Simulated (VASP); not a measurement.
Wanted: the native input for a VASP 6.6.1 run.

- Task: single point
- Functional: PBEsol
- Dispersion: D4
- Potentials or basis: VASP PAW PBE potentials, release 64 (Ti_sv, O)
- Cutoff: 600 eV
- k mesh: 8 × 8 × 4
- Occupations: fermi-dirac, width 0.05 eV
- Spin: no spin polarisation
- Dipole correction: no
- Further INCAR settings: ALGO = Normal; EDIFF = 1e-06; NBANDS = 60

The structure of TiO2 lies in POSCAR:

```
TiO2
1.0
    6.2345546003     -1.9082538226      0.0000000000
    6.2345546003      1.9082538226      0.0000000000
   -1.9537017297      0.0000000000      6.4122523021
Ti O
4 8
Direct
    0.9000710000      0.9000710000      0.2896020000
    0.1952860000      0.1952860000      0.2837620000
    0.0999290000      0.0999290000      0.7103980000
    0.8047140000      0.8047140000      0.7162380000
    0.3619310000      0.3619310000      0.2933970000
    0.2634885000      0.2634885000      0.6525000000
    0.8671885000      0.8671885000      0.9952910000
    0.7365115000      0.7365115000      0.3475000000
    0.9416475000      0.9416475000      0.6300210000
    0.1328115000      0.1328115000      0.0047090000
    0.6380690000      0.6380690000      0.7066030000
    0.0583525000      0.0583525000      0.3699790000
```

One way to write it, as run:

INCAR

```
SYSTEM = TiO2
  PREC = Accurate
  ENCUT = 600
  EDIFF = 1E-6
  ISMEAR = -1
  SIGMA = 0.05
  LREAL = .False.
  LASPH = .True.
  NELM = 120
  ALGO = Normal
  ISIF = 2
  LWAVE = .False.
  LCHARG = .True.
  GGA = PS
  IVDW = 13
  LELF = .True.
  LVHAR = .True.
  NBANDS = 60
  GGA_COMPAT = .False.
```

KPOINTS

```
regular mesh
0
Gamma
  8 8 4
  0 0 0
```

Potentials or basis: VASP PAW PBE potentials, release 64 (Ti_sv, O).

The run is started by

```console
$ cat potpaw_PBE.64/Ti_sv/POTCAR potpaw_PBE.64/O/POTCAR > POTCAR
$ mpirun -np 1 vasp_std > vasp.out
```

Results of the run:

```
Pressure                   : -14.2 GPa
Largest force              : 0.366 eV/Å
Band gap on the k mesh     : 2.56 eV (least direct gap 2.73 eV)
Dispersion energy per atom : -0.094 eV
```

Caveat: the cell stands under tension; the PAW data sets were made with another functional, which shifts forces and pressure a little.

Run time: 26 min on 1 thread of Oxide Virtual Turin-like Processor, with other jobs on the host, peak memory 0.79 GiB.
